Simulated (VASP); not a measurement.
# ThH (Fm-3m) in VASP: settings compared

ThH is run at these levels: PBE, LDA; tasks: single point.

Everything below comes from runs of VASP 6.6.1. Logs are shortened: lines on timing, memory, paths and dates and some standing lists are left out, and cuts for length are marked.

**1. The cell of the first run**

Symmetry: Fm-3m, No. 225, cubic system. The conventional cell has a = 5.455 Å, b = 5.455 Å, c = 5.455 Å, α = 90.00°, β = 90.00°, γ = 90.00°. Th (site symmetry m-3m) has 6 H at 2.73 Å within 3.6 Å. Within 3.6 Å of H (site symmetry m-3m) lie 6 Th at 2.73 Å.

**2. Single point, PBE**

Input file INCAR:

```
PREC = Accurate
ENCUT = 520
EDIFF = 1E-6
ISMEAR = 0
SIGMA = 0.05
LREAL = False
LASPH = True
NELM = 60
ALGO = Normal
ISIF = 2
LWAVE = False
LCHARG = False
GGA = PE
NBANDS = 14
```

Input file KPOINTS:

```
Automatic mesh
0
Gamma
  12 12 12
```

Input file POSCAR:

```
ThH
1.0
    0.0000000000      2.7272951513      2.7272951513
    2.7272951513      0.0000000000      2.7272951513
    2.7272951513      2.7272951513      0.0000000000
Th H
1 1
Direct
    0.5000000000      0.5000000000      0.5000000000
    0.0000000000      0.0000000000      0.0000000000
```

Potentials or basis: VASP PAW PBE potentials, release 64 (Th, H).

Started as:

```console
$ cat potpaw_PBE.64/Th/POTCAR potpaw_PBE.64/H/POTCAR > POTCAR
$ mpirun -np 1 vasp_std > vasp.out
```

OUTCAR:

```text
PREC = Accurate
   ENCUT = 520
   EDIFF = 1E-6
   ISMEAR = 0
   LREAL = False
   LASPH = True
   NELM = 60
   ISIF = 2
   GGA = PE

 ion  position               nearest neighbor table
   1  0.500  0.500  0.500-
   2  0.000  0.000  0.000-

  LATTYP: Found a face centered cubic cell.
 ALAT       =     5.4545903026

  Lattice vectors:

 A1 = (   0.0000000000,   2.7272951513,   2.7272951513)
 A2 = (   2.7272951513,   0.0000000000,   2.7272951513)
 A3 = (   2.7272951513,   2.7272951513,   0.0000000000)

Analysis of symmetry for initial positions (statically):
=====================================================================
 Subroutine PRICEL returns:
 Original cell was already a primitive cell.

 Routine SETGRP: Setting up the symmetry group for a
 face centered cubic supercell.

 Subroutine GETGRP returns: Found 48 space group operations
 (whereof 48 operations were pure point group operations)
 out of a pool of 48 trial point group operations.

The static configuration has the point symmetry O_h .

Analysis of symmetry for dynamics (positions and initial velocities):
=====================================================================
 Subroutine PRICEL returns:
 Original cell was already a primitive cell.

 Routine SETGRP: Setting up the symmetry group for a
 face centered cubic supercell.

 Subroutine GETGRP returns: Found 48 space group operations
 (whereof 48 operations were pure point group operations)
 out of a pool of 48 trial point group operations.

The dynamic configuration has the point symmetry O_h .

 Subroutine INISYM returns: Found 48 space group operations
 (whereof 48 operations are pure point group operations),
 and found     1 'primitive' translations

----------------------------------------------------------------------------------------

                                     Primitive cell

  volume of cell :      40.5720

  direct lattice vectors                    reciprocal lattice vectors
     0.000000000  2.727295151  2.727295151    -0.183331826  0.183331826  0.183331826
     2.727295151  0.000000000  2.727295151     0.183331826 -0.183331826  0.183331826
     2.727295151  2.727295151  0.000000000     0.183331826  0.183331826 -0.183331826

  length of vectors
     3.856977792  3.856977792  3.856977792     0.317540037  0.317540037  0.317540037

  position of ions in fractional coordinates (direct lattice)
     0.500000000  0.500000000  0.500000000
     0.000000000  0.000000000  0.000000000

  ion indices of the primitive-cell ions
   primitive index   ion index
                 1           1
                 2           2

----------------------------------------------------------------------------------------

 KPOINTS: Automatic mesh

Automatic generation of k-mesh.
 Grid dimensions read from file:
 generate k-points for:   12   12   12

 Generating k-lattice:

  Cartesian coordinates                     Fractional coordinates (reciprocal lattice)
    -0.015277652  0.015277652  0.015277652     0.083333333  0.000000000  0.000000000
     0.015277652 -0.015277652  0.015277652     0.000000000  0.083333333  0.000000000
     0.015277652  0.015277652 -0.015277652     0.000000000  0.000000000  0.083333333

  Length of vectors
     0.026461670  0.026461670  0.026461670

  Shift w.r.t. Gamma in fractional coordinates (k-lattice)
     0.000000000  0.000000000  0.000000000

 Subroutine IBZKPT returns following result:
 ===========================================

 Found     72 irreducible k-points:

 Following reciprocal coordinates:
            Coordinates               Weight
  0.000000  0.000000  0.000000      1.000000
  0.083333  0.000000  0.000000      8.000000
  0.166667  0.000000  0.000000      8.000000
  0.250000  0.000000  0.000000      8.000000
  0.333333  0.000000  0.000000      8.000000
  0.416667  0.000000  0.000000      8.000000
[... 16 lines left out ...]
  0.500000  0.166667  0.000000     24.000000
 -0.416667  0.166667  0.000000     24.000000
 [... further k-points ...]
   k-points           NKPTS =     72   k-points in BZ     NKDIM =     72   number of bands    NBANDS=     14
   number of dos      NEDOS =    301   number of ions     NIONS =      2
   total plane-waves  NPLWV =  27000
   dimension x,y,z NGX =    30 NGY =   30 NGZ =   30
   dimension x,y,z NGXF=    60 NGYF=   60 NGZF=   60
   ions per type =               1   1
   NGX,Y,Z   is equivalent  to a cutoff of  12.93, 12.93, 12.93 a.u.
   NGXF,Y,Z  is equivalent  to a cutoff of  25.86, 25.86, 25.86 a.u.
 SYSTEM =  unknown system
   PREC   = accura    normal or accurate (medium, high low for compatibility)
   ISTART =      0    job   : 0-new  1-cont  2-samecut
   ICHARG =      2    charge: 1-file 2-atom 10-const
   ISPIN  =      1    spin polarized calculation?
   LNONCOLLINEAR =      F non collinear calculations
   LSORBIT =      F    spin-orbit coupling
   LASPH  =      T    aspherical Exc in radial PAW
   ENCUT  =  520.0 eV  38.22 Ry    6.18 a.u.   7.17  7.17  7.17*2*pi/ulx,y,z
   NELM   =     60;   NELMIN=  2; NELMDL= -5     # of ELM steps
   EDIFF  = 0.1E-05   stopping-criterion for ELM
   LREAL  =      F    real-space projection
   EDIFFG = 0.1E-04   stopping-criterion for IOM
   NSW    =      0    number of steps for IOM
   IBRION =     -1    ionic relax: 0-MD 1-quasi-New 2-CG
   NFREE  =      0    steps in history (QN), initial steepest desc. (CG)
   ISIF   =      2    stress and relaxation
   ISYM   =      2    0-nonsym 1-usesym 2-fastsym
   POTIM  = 0.5000    time-step for ionic-motion
   TEBEG  =    0.0;   TEEND  =   0.0 temperature during run
   PSTRESS=    0.0 pullay stress
   NELECT =      13.0000    total number of electrons
   NUPDOWN=      -1.0000    fix difference up-down
   EMIN   =  10.00;   EMAX   =-10.00  energy-range for DOS
[... 5 lines left out ...]
     AMIX     =   0.40;   BMIX     =  1.00
     AMIX_MAG =   1.60;   BMIX_MAG =  1.00
  volume/ion in A,a.u.               =      20.29       136.90
  Fermi-wavevector in a.u.,A,eV,Ry     =   1.120247  2.116960 17.074678  1.254953
  Thomas-Fermi vector in A             =   2.256892
   LORBIT       =      0    0 simple, 1 ext, 2 COOP (PROOUT), +10 PAW based schemes
   GGA     = PE    functional components
   LHFCALC =     F    Hartree Fock is set to
   AEXX    =    0.0000 exact exchange contribution
   IVDW    =     0    specifies the selected vdW correction
   LEPSILON=     F    determine dielectric tensor
   LRPA    =     F    only Hartree local field effects (RPA)
 non-spin polarized calculation
 Gauss-broadening in eV      SIGMA  =   0.05
  energy-cutoff  :      520.00
  volume of cell :       40.57
 maximum number of plane-waves:      1113
 NGX is ok and might be reduce to    30
   NGX = 15   NGY = 15   NGZ = 15

 number of electron      13.0000000 magnetization

 Free energy of the ion-electron system (eV)
  ---------------------------------------------------
  ext. energy  EPLUGINS =         0.00000000
  ---------------------------------------------------
  free energy    TOTEN  =       -11.16225176 eV

  energy without entropy =      -11.15881570  energy(sigma->0) =      -11.16053373

 E-fermi :   6.3637     XC(G=0): -10.2544

 val. band max:        6.3566884741   @ k =   0.2500   0.0833   0.0000
 cond. band min:       6.3859264374   @ k =  -0.1667   0.0833   0.0000
 fundamental gap:      0.0292379632
 Fermi energy:         6.3637387200

 k-point     1 :       0.0000    0.0000    0.0000
  band No.  band energies     occupation
      1     -33.7210      2.00000
      2     -10.9771      2.00000
      3     -10.9771      2.00000
      4     -10.9771      2.00000
      5      -0.6064      2.00000
      6       7.0110      0.00000
      7       7.2172      0.00000
      8       7.2172      0.00000
      9       7.2172      0.00000
     10       7.6532      0.00000
     11       7.6532      0.00000
     12       7.6532      0.00000
     13       8.9806      0.00000
     14       8.9900      0.00000

 k-point     2 :       0.0833    0.0000    0.0000
  band No.  band energies     occupation
      1     -33.7153      2.00000
      2     -11.0779      2.00000
      3     -10.9880      2.00000
      4     -10.9880      2.00000
      5      -0.4133      2.00000
      6       6.5506      0.00000
      7       7.2335      0.00000
      8       7.2335      0.00000
      9       7.3816      0.00000
     10       7.6433      0.00000
     11       7.6433      0.00000
     12       7.7451      0.00000
     13       8.9515      0.00000
     14       8.9515      0.00000

 k-point     3 :       0.1667    0.0000    0.0000
  band No.  band energies     occupation
      1     -33.6996      2.00000
      2     -11.3399      2.00000
      3     -11.0174      2.00000
      4     -11.0174      2.00000
      5       0.1100      2.00000
      6       5.9833      2.00000
      7       7.0217      0.00000
      8       7.2174      0.00000
      9       7.2174      0.00000
     10       7.6525      0.00000
     11       7.6525      0.00000
     12       8.2088      0.00000
     13       8.8784      0.00000
     14       8.8784      0.00000
[... 324 lines left out ...]
 k-point    23 :       0.5000    0.1667    0.0000
  band No.  band energies     occupation
      1     -33.6274      2.00000
      2     -12.1322      2.00000
      3     -11.3326      2.00000
      4     -11.2097      2.00000
      5       1.9800      2.00000
      6       4.2882      2.00000
      7       6.5579      0.00000
      8       7.1455      0.00000
      9       7.6406      0.00000
     10       7.9035      0.00000
     11       7.9464      0.00000
     12       8.6489      0.00000
     13       8.7368      0.00000
     14       8.7796      0.00000

 k-point    24 :      -0.4167    0.1667    0.0000
  band No.  band energies     occupation
      1     -33.6259      2.00000
      2     -12.1442      2.00000
      3     -11.3752      2.00000
      4     -11.1822      2.00000
      5       2.1530      2.00000
      6       4.1355      2.00000
      7       6.6662      0.00000
      8       7.0597      0.00000
      9       7.6798      0.00000
     10       7.8199      0.00000
     11       7.9522      0.00000
     12       8.6744      0.00000
     13       8.7097      0.00000
     14       8.7944      0.00000

 [... further k-points ...]

------------------------ aborting loop because EDIFF is reached ----------------------------------------

  FORCE on cell =-STRESS in cart. coord.  units (eV):
  Direction    XX          YY          ZZ          XY          YZ          ZX
  --------------------------------------------------------------------------------------
  -------------------------------------------------------------------------------------
  Total       -2.3131214     -2.3131214     -2.3131214      0.0000000      0.0000000      0.0000000
  in kB      -91.3445408    -91.3445408    -91.3445408      0.0000000      0.0000000      0.0000000
  external PRESSURE =     -91.3445408 kB  Pullay stress =       0.0000000 kB

 VOLUME and BASIS-vectors are now :
 -----------------------------------------------------------------------------
  energy-cutoff  :      520.00
  volume of cell :       40.57
      direct lattice vectors                 reciprocal lattice vectors
     0.000000000  2.727295151  2.727295151    -0.183331826  0.183331826  0.183331826
     2.727295151  0.000000000  2.727295151     0.183331826 -0.183331826  0.183331826
     2.727295151  2.727295151  0.000000000     0.183331826  0.183331826 -0.183331826

 POSITION                                       TOTAL-FORCE (eV/Angst)
 -----------------------------------------------------------------------------------
      2.72730      2.72730      2.72730         0.000000      0.000000     -0.000000
      0.00000      0.00000      0.00000        -0.000000     -0.000000      0.000000
 -----------------------------------------------------------------------------------
    total drift:                               -0.000000     -0.000000      0.000000

  FREE ENERGIE OF THE ION-ELECTRON SYSTEM (eV)
  ---------------------------------------------------
  free  energy   TOTEN  =       -11.1622517596 eV

  energy  without entropy=      -11.1588156992  energy(sigma->0) =      -11.16053373
```

Wall time 25 s (1 thread of Intel Xeon 6975P-C (Granite Rapids), shared host); peak memory 0.21 GiB.

Results:

```
Free energy            : -11.1623 eV
Pressure               : -9.1 GPa
Band gap on the k mesh : zero (an odd number of electrons rules out a gap without spin polarisation)
```

Caveat: the cell stands under tension; spin-orbit coupling is left out, which moves the levels of the heavy elements; an odd number of electrons without spin polarisation forces a metal; a magnetic or distorted state may lie lower.

(Part 1 of 2 ends here.)

The gap in the log of VASP goes by the Fermi energy; the results here count the filled bands.